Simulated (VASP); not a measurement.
Al: single point with LDA

System: Al, a slab with vacuum.

```
CELL_PARAMETERS angstrom
1.44171 2.49711 0.00000
-2.88342 0.00000 0.00000
0.00000 0.00000 29.12754
ATOMIC_POSITIONS crystal
Al 0.66667 0.33333 0.54676
Al 0.33333 0.66667 0.62375
Al 0.00000 0.00000 0.70225
Al 0.66667 0.33333 0.78052
```

```json
{
 "Program": "VASP 6.6.1",
 "Task": "single point",
 "Functional": "LDA",
 "Potentials or basis": "VASP PAW LDA potentials, release 64 (Al)",
 "Cutoff": "400 eV",
 "k mesh": "15 × 15 × 1",
 "Occupations": "methfessel-paxton, width 0.1 eV",
 "Spin": "no spin polarisation"
}
```

```json
{"Largest force": "0.238 eV/Å", "Band gap on the k mesh": "zero (bands 6 and 7 overlap by 1.93 eV)"}
```

Forces in eV/Å, atoms in the order of the input:
```
Al   0.000  0.000 -0.065
Al   0.000  0.000  0.238
Al   0.000  0.000 -0.125
Al   0.000  0.000 -0.047
```

Levels at points of the mesh, in eV from the Fermi level:
| k point | band 4 | band 5 | band 6 | band 7 | band 8 | band 9 |
| --- | --- | --- | --- | --- | --- | --- |
| (0.00, 0.00, 0.00) | -5.63 | -3.20 | -0.23 | 2.30 | 3.69 | 4.11 |

Run time: 70 s on 1 thread of Intel Xeon 8481C, on a shared host, peak memory 0.22 GiB.
